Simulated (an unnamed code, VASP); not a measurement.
## WC in VASP and in the unnamed code

The input INCAR:

```
SYSTEM = WC
PREC = Accurate
ENCUT = 520
EDIFF = 1E-6
ISMEAR = 0
SIGMA = 0.15
LREAL = .FALSE.
LASPH = .TRUE.
NELM = 80
ALGO = Normal
ISIF = 2
LWAVE = .FALSE.
LCHARG = .FALSE.
GGA = PS
NBANDS = 16
```

The input KPOINTS:

```
regular mesh
0
G
  24 24 24
  0 0 0
```

POSCAR

```
WC
1.0
    0.0000000000      2.1183682398      2.2813196429
    2.1183682398      0.0000000000      2.2813196429
    2.1183682398      2.1183682398      0.0000000000
W C
1 1
Direct
    0.0000000000      0.0000000000      0.0000000000
    0.5000000000      0.5000000000      0.5000000000
```

Input for the unnamed code:

```yaml
crystal:
  lattice:
    - [0.0, 2.1183682398, 2.2813196429]
    - [2.1183682398, 0.0, 2.2813196429]
    - [2.1183682398, 2.1183682398, 0.0]
  atoms:
    - { symbol: W, position: [0.0, 0.0, 0.0] }
    - { symbol: C, position: [0.5, 0.5, 0.5] }
basis:
  ecutwfc: 420
kpoints:
  mp_grid: { grid: [24, 24, 24] }
hamiltonian:
  xc: pbesol
scf:
  occupations: { method: gaussian, width: 0.15 }
output:
  forces: true
  stress: true
  eigenvalues: true
```

Change from the starting cell: strain -0.025 along x and y, +0.050 along z, atoms carried along.

Alike in both runs: task single point; functional PBEsol; k mesh 24 × 24 × 24; occupations gaussian, width 0.15 eV; no spin polarisation.

|  | VASP | unnamed code |
| --- | --- | --- |
| version | VASP 6.6.1 | unnamed code |
| potentials or method | VASP PAW PBE potentials, release 64 (W_sv, C) | scalar-relativistic, plane waves, PAW |
| plane-wave cutoff (eV) | 520 | 420 |
| valence electrons in the cell | 18 | 18 |

|  | VASP | unnamed code | unnamed code less VASP |
| --- | --- | --- | --- |
| gap on the k mesh at the Fermi level (eV) | none | none | - |
| pressure (GPa) | 6.4 | 5.2 | -1.15 |
| traceless stress, the component that is largest in VASP (GPa) | -27.00 | -26.81 | +0.192 |

VASP's potentials were made for PBE, not for PBEsol. A gap of «none» marks a metal or a gap that the smearing closes.

Neither program's run includes spin-orbit coupling.

Run times:

|  | VASP | unnamed code |
| --- | --- | --- |
| wall time | not given | 8.7 s |
| run on | 1 core | 2 threads |
| processor | Intel Xeon 6975P-C (Granite Rapids) | Arm Neoverse V2 |
| launch command | `mpirun -np 1 vasp_std > vasp.out` | `dft run input.yaml --threads 2 --pin off --max-ram 5120MiB --backend cpu --events-out ev --progress --plain --runs-dir out` |

Each run was timed once on a host shared with other jobs, which can slow it. A run may also have computed things that aren't shown. The unnamed code was a development build. These times show the scale of the cost.
